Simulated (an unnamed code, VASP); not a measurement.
# Two plane-wave programs on KCu3C

```
K Cu C
1.0
     4.15846    0.00000    0.00000
     0.00000    4.15846    0.00000
     0.00000    0.00000    4.15846
K Cu C
1 3 1
Direct
  0.00000 0.00000 0.00000
  0.50000 0.00000 0.50000
  0.00000 0.50000 0.50000
  0.50000 0.50000 0.00000
  0.50000 0.50000 0.50000
```

Change from the starting cell: species swapped into the Dy3PbC type (Pm-3m, No. 221).

Alike in both runs: functional PBE; k mesh 10 × 10 × 10; occupations gaussian, width 0.1 eV; no spin polarisation.

The unnamed code relaxed the structure, and its values are those at the end. VASP's run is a single point on that final structure, the one shown.

```csv
,VASP,unnamed code
version,VASP 6.6.1,unnamed code
potentials or method,"VASP PAW PBE potentials, release 64 (K_sv, Cu, C)","scalar-relativistic, plane waves, PAW"
plane-wave cutoff (eV),520,420
valence electrons in the cell,46,70
```

```csv
,VASP,unnamed code,unnamed code less VASP
gap on the k mesh at the Fermi level (eV),none,none,-
pressure (GPa),0.3,0.0,-0.30
```

A gap of «none» marks a metal or a gap that the smearing closes. With one functional, cell and mesh, what is left measures potentials, basis and numerics. VASP's potentials hold 46 valence electrons a cell and the unnamed code's 70, so a difference there can come from the potentials and not from the codes.

Run times:

|  | unnamed code | VASP |
| --- | --- | --- |
| wall time | 32 s | not given |
| run on | 1 thread | 1 core |
| processor | Arm Neoverse V1 | Intel Xeon 6975P-C (Granite Rapids) |
| launch command | `dft run input.yaml --threads 1 --pin off --max-ram 2048MiB --backend cpu --events-out ev --progress --plain --runs-dir out` | `mpirun -np 1 vasp_std > vasp.out` |

Each run was timed once on a host shared with other jobs, which can slow it. The unnamed code's time covers its whole relaxation, of 3 steps. The unnamed code was a development build. These times show the scale of the cost.
